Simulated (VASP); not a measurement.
# Ca in VASP: single point with PBE

Aim: the single point of Ca with PBE.

Everything below comes from runs of VASP 6.6.1. Logs are shortened: lines on timing, memory, paths and dates and some standing lists are left out, and cuts for length are marked.

**1. The cell of the first run**

The cell holds a sublattice, 1 atom: a = 4.239 Å, b = 4.239 Å, c = 4.416 Å, α = 90.00°, β = 90.00°, γ = 120.00°.

**2. Single point, PBE**

The input, INCAR:

```
ALGO = Normal
EDIFF = 1E-6
ENCUT = 400
GGA = PE
GGA_COMPAT = False
ISIF = 2
ISMEAR = 0
LASPH = True
LCHARG = False
LREAL = False
LWAVE = False
NBANDS = 11
NELM = 120
PREC = Accurate
SIGMA = 0.1
```

The input, KPOINTS:

```
k-points
0
Gamma
  9 9 8
```

The input, POSCAR:

```
Ca
1.0
    4.2388581123      0.0000000000      0.0000000000
   -2.1194290561      3.6709588083      0.0000000000
    0.0000000000      0.0000000000      4.4164090900
Ca
1
Direct
    0.0000000000      0.0000000000      0.0000000000
```

Potentials or basis: VASP PAW PBE potentials, release 64 (Ca_sv).

The run is started by

```bash
cat potpaw_PBE.64/Ca_sv/POTCAR > POTCAR
mpirun -np 1 vasp_std > vasp.out
```

OUTCAR:

```text
EDIFF = 1E-6
   ENCUT = 400
   GGA = PE
   ISIF = 2
   ISMEAR = 0
   LASPH = True
   LREAL = False
   NELM = 120
   PREC = Accurate

 ion  position               nearest neighbor table
   1  0.000  0.000  0.000-

  LATTYP: Found a hexagonal cell.
 ALAT       =     4.2388581123
 C/A-ratio  =     1.0418865112

  Lattice vectors:

 A1 = (   4.2388581123,   0.0000000000,   0.0000000000)
 A2 = (  -2.1194290561,   3.6709588083,   0.0000000000)
 A3 = (   0.0000000000,   0.0000000000,   4.4164090900)

Analysis of symmetry for initial positions (statically):
=====================================================================
 Subroutine PRICEL returns:
 Original cell was already a primitive cell.

 Routine SETGRP: Setting up the symmetry group for a
 hexagonal supercell.

 Subroutine GETGRP returns: Found 24 space group operations
 (whereof 24 operations were pure point group operations)
 out of a pool of 24 trial point group operations.

The static configuration has the point symmetry D_6h.

Analysis of symmetry for dynamics (positions and initial velocities):
=====================================================================
 Subroutine PRICEL returns:
 Original cell was already a primitive cell.

 Routine SETGRP: Setting up the symmetry group for a
 hexagonal supercell.

 Subroutine GETGRP returns: Found 24 space group operations
 (whereof 24 operations were pure point group operations)
 out of a pool of 24 trial point group operations.

The dynamic configuration has the point symmetry D_6h.

 Subroutine INISYM returns: Found 24 space group operations
 (whereof 24 operations are pure point group operations),
 and found     1 'primitive' translations

----------------------------------------------------------------------------------------

                                     Primitive cell

  volume of cell :      68.7223

  direct lattice vectors                    reciprocal lattice vectors
     4.238858112  0.000000000  0.000000000     0.235912591  0.136204198  0.000000000
    -2.119429056  3.670958808  0.000000000     0.000000000  0.272408396  0.000000000
     0.000000000  0.000000000  4.416409090     0.000000000  0.000000000  0.226428299

  length of vectors
     4.238858112  4.238858112  4.416409090     0.272408396  0.272408396  0.226428299

  position of ions in fractional coordinates (direct lattice)
     0.000000000  0.000000000  0.000000000

  ion indices of the primitive-cell ions
   primitive index   ion index
                 1           1

----------------------------------------------------------------------------------------

 KPOINTS: k-points

Automatic generation of k-mesh.
 Grid dimensions read from file:
 generate k-points for:    9    9    8

 Generating k-lattice:

  Cartesian coordinates                     Fractional coordinates (reciprocal lattice)
     0.026212510  0.015133800  0.000000000     0.111111111  0.000000000  0.000000000
     0.000000000  0.030267600  0.000000000     0.000000000  0.111111111  0.000000000
     0.000000000  0.000000000  0.028303537     0.000000000  0.000000000  0.125000000

  Length of vectors
     0.030267600  0.030267600  0.028303537

  Shift w.r.t. Gamma in fractional coordinates (k-lattice)
     0.000000000  0.000000000  0.000000000

 Subroutine IBZKPT returns following result:
 ===========================================

 Found     60 irreducible k-points:

 Following reciprocal coordinates:
            Coordinates               Weight
  0.000000  0.000000  0.000000      1.000000
  0.111111  0.000000  0.000000      6.000000
  0.222222  0.000000  0.000000      6.000000
  0.333333 -0.000000  0.000000      6.000000
  0.444444  0.000000  0.000000      6.000000
  0.111111  0.111111  0.000000      6.000000
[... 16 lines left out ...]
  0.333333  0.222222  0.125000     24.000000
  0.333333  0.333333  0.125000      4.000000
 [... further k-points ...]
   k-points           NKPTS =     60   k-points in BZ     NKDIM =     60   number of bands    NBANDS=     11
   number of dos      NEDOS =    301   number of ions     NIONS =      1
   total plane-waves  NPLWV =  23520
   dimension x,y,z NGX =    28 NGY =   28 NGZ =   30
   dimension x,y,z NGXF=    56 NGYF=   56 NGZF=   60
   ions per type =               1
   NGX,Y,Z   is equivalent  to a cutoff of  10.98, 10.98, 11.29 a.u.
   NGXF,Y,Z  is equivalent  to a cutoff of  21.96, 21.96, 22.59 a.u.
 SYSTEM =  unknown system
   PREC   = accura    normal or accurate (medium, high low for compatibility)
   ISTART =      0    job   : 0-new  1-cont  2-samecut
   ICHARG =      2    charge: 1-file 2-atom 10-const
   ISPIN  =      1    spin polarized calculation?
   LNONCOLLINEAR =      F non collinear calculations
   LSORBIT =      F    spin-orbit coupling
   LASPH  =      T    aspherical Exc in radial PAW
   ENCUT  =  400.0 eV  29.40 Ry    5.42 a.u.   6.91  6.91  7.20*2*pi/ulx,y,z
   NELM   =    120;   NELMIN=  2; NELMDL= -5     # of ELM steps
   EDIFF  = 0.1E-05   stopping-criterion for ELM
   LREAL  =      F    real-space projection
   EDIFFG = 0.1E-04   stopping-criterion for IOM
   NSW    =      0    number of steps for IOM
   IBRION =     -1    ionic relax: 0-MD 1-quasi-New 2-CG
   NFREE  =      0    steps in history (QN), initial steepest desc. (CG)
   ISIF   =      2    stress and relaxation
   ISYM   =      2    0-nonsym 1-usesym 2-fastsym
   POTIM  = 0.5000    time-step for ionic-motion
   TEBEG  =    0.0;   TEEND  =   0.0 temperature during run
   PSTRESS=    0.0 pullay stress
   NELECT =      10.0000    total number of electrons
   NUPDOWN=      -1.0000    fix difference up-down
   EMIN   =  10.00;   EMAX   =-10.00  energy-range for DOS
   EFERMI =   0.00;   METHOD = LEGACY
   ISMEAR =     0;   SIGMA  =   0.10  broadening in eV -4-tet -1-fermi 0-gaus
   EFERMI_NEDOS =   21; number of points for ismear=-14 and -15
   IALGO  =     38    algorithm
   IMIX   =      4    mixing-type and parameters
     AMIX     =   0.40;   BMIX     =  1.00
     AMIX_MAG =   1.60;   BMIX_MAG =  1.00
  volume/ion in A,a.u.               =      68.72       463.76
  Fermi-wavevector in a.u.,A,eV,Ry     =   0.861078  1.627201 10.088102  0.741455
  Thomas-Fermi vector in A             =   1.978678
   LORBIT       =      0    0 simple, 1 ext, 2 COOP (PROOUT), +10 PAW based schemes
   GGA     = PE    functional components
   LHFCALC =     F    Hartree Fock is set to
   AEXX    =    0.0000 exact exchange contribution
   IVDW    =     0    specifies the selected vdW correction
   LEPSILON=     F    determine dielectric tensor
   LRPA    =     F    only Hartree local field effects (RPA)
 non-spin polarized calculation
 Gauss-broadening in eV      SIGMA  =   0.10
  energy-cutoff  :      400.00
  volume of cell :       68.72
 maximum number of plane-waves:      1264
 NGX is ok and might be reduce to    28
   NGX = 13   NGY = 13   NGZ = 15

 number of electron      10.0000000 magnetization

 Free energy of the ion-electron system (eV)
  ---------------------------------------------------
  ext. energy  EPLUGINS =         0.00000000
  ---------------------------------------------------
  free energy    TOTEN  =        -1.40290994 eV

  energy without entropy =       -1.39605692  energy(sigma->0) =       -1.39948343

 E-fermi :   0.3809     XC(G=0):  -6.3370

 val. band max:        0.3797818989   @ k =   0.3333   0.1111   0.5000
 cond. band min:       0.3967151890   @ k =   0.4444   0.1111   0.2500
 fundamental gap:      0.0169332901
 Fermi energy:         0.3808877311

 k-point     1 :       0.0000    0.0000    0.0000
  band No.  band energies     occupation
      1     -42.7651      2.00000
      2     -23.7340      2.00000
      3     -23.6740      2.00000
      4     -23.6740      2.00000
      5      -2.8252      2.00000
      6       1.1133      0.00000
      7       2.0664      0.00000
      8       2.0664      0.00000
      9       3.0025      0.00000
     10       3.0025      0.00000
     11       5.0038      0.00000

 k-point     2 :       0.1111    0.0000    0.0000
  band No.  band energies     occupation
      1     -42.7649      2.00000
      2     -23.7336      2.00000
      3     -23.6786      2.00000
      4     -23.6751      2.00000
      5      -2.6723      2.00000
      6       1.1684      0.00000
      7       1.9184      0.00000
      8       2.1645      0.00000
      9       2.8388      0.00000
     10       2.9833      0.00000
     11       5.3146      0.00000

 k-point     3 :       0.2222    0.0000    0.0000
  band No.  band energies     occupation
      1     -42.7641      2.00000
      2     -23.7323      2.00000
      3     -23.6902      2.00000
      4     -23.6780      2.00000
      5      -2.2251      2.00000
      6       1.2949      0.00000
      7       1.5552      0.00000
      8       2.4423      0.00000
      9       2.5374      0.00000
     10       2.9353      0.00000
     11       5.6336      0.00000

 k-point     4 :       0.3333   -0.0000    0.0000
  band No.  band energies     occupation
      1     -42.7633      2.00000
      2     -23.7309      2.00000
      3     -23.7034      2.00000
      4     -23.6813      2.00000
      5      -1.5228      2.00000
      6       1.0685      0.00000
      7       1.3792      0.00000
      8       2.2893      0.00000
      9       2.8375      0.00000
     10       2.8821      0.00000
     11       4.3409      0.00000
[... 239 lines left out ...]
 k-point    22 :       0.2222    0.2222    0.1250
  band No.  band energies     occupation
      1     -42.7628      2.00000
      2     -23.7326      2.00000
      3     -23.7040      2.00000
      4     -23.6876      2.00000
      5      -0.9975      2.00000
      6       1.0143      0.00000
      7       1.4383      0.00000
      8       2.1067      0.00000
      9       2.6206      0.00000
     10       3.1028      0.00000
     11       4.0645      0.00000

 k-point    23 :       0.3333    0.2222    0.1250
  band No.  band energies     occupation
      1     -42.7623      2.00000
      2     -23.7319      2.00000
      3     -23.7071      2.00000
      4     -23.6928      2.00000
      5      -0.1658      2.00000
      6       0.6108      0.00115
      7       1.2532      0.00000
      8       2.1367      0.00000
      9       2.4795      0.00000
     10       3.3876      0.00000
     11       3.4734      0.00000

 k-point    24 :       0.3333    0.3333    0.1250
  band No.  band energies     occupation
      1     -42.7622      2.00000
      2     -23.7316      2.00000
      3     -23.7014      2.00000
      4     -23.7014      2.00000
      5       0.5064      0.07594
      6       0.5064      0.07594
      7       0.8221      0.00000
      8       2.2796      0.00000
      9       2.2796      0.00000
     10       3.1273      0.00000
     11       3.9132      0.00000

 [... further k-points ...]
[... 5 lines left out ...]
  --------------------------------------------------------------------------------------
  -------------------------------------------------------------------------------------
  Total       -1.1438672     -1.1438672     -1.0633561     -0.0000000      0.0000000      0.0000000
  in kB      -26.6678805    -26.6678805    -24.7908610     -0.0000000      0.0000000      0.0000000
  external PRESSURE =     -26.0422074 kB  Pullay stress =       0.0000000 kB

 VOLUME and BASIS-vectors are now :
 -----------------------------------------------------------------------------
  energy-cutoff  :      400.00
  volume of cell :       68.72
      direct lattice vectors                 reciprocal lattice vectors
     4.238858112  0.000000000  0.000000000     0.235912591  0.136204198  0.000000000
    -2.119429056  3.670958808  0.000000000     0.000000000  0.272408396  0.000000000
     0.000000000  0.000000000  4.416409090     0.000000000  0.000000000  0.226428299

 POSITION                                       TOTAL-FORCE (eV/Angst)
 -----------------------------------------------------------------------------------
      0.00000      0.00000      0.00000         0.000000      0.000000      0.000000
 -----------------------------------------------------------------------------------
    total drift:                               -0.000000     -0.000000     -0.000000

  FREE ENERGIE OF THE ION-ELECTRON SYSTEM (eV)
  ---------------------------------------------------
  free  energy   TOTEN  =        -1.4029099441 eV

  energy  without entropy=       -1.3960569242  energy(sigma->0) =       -1.39948343
```

Wall time 34 s (1 thread of Intel Xeon 8259CL, shared host); peak memory 0.17 GiB.

What came out:

```
Free energy            : -1.4029 eV
Pressure               : -2.6 GPa
Band gap on the k mesh : zero (band 5 reaches 1.23 eV, above the bottom of band 6 at -0.30 eV)
```

Levels at points of the mesh, in eV from the Fermi level:
```
           k point  band 3  band 4  band 5  band 6  band 7  band 8
(0.00, 0.00, 0.00)  -24.05  -24.05   -3.21    0.73    1.69    1.69
(0.00, 0.00, 0.50)  -24.05  -24.05   -1.80   -0.68    1.80    1.80
```
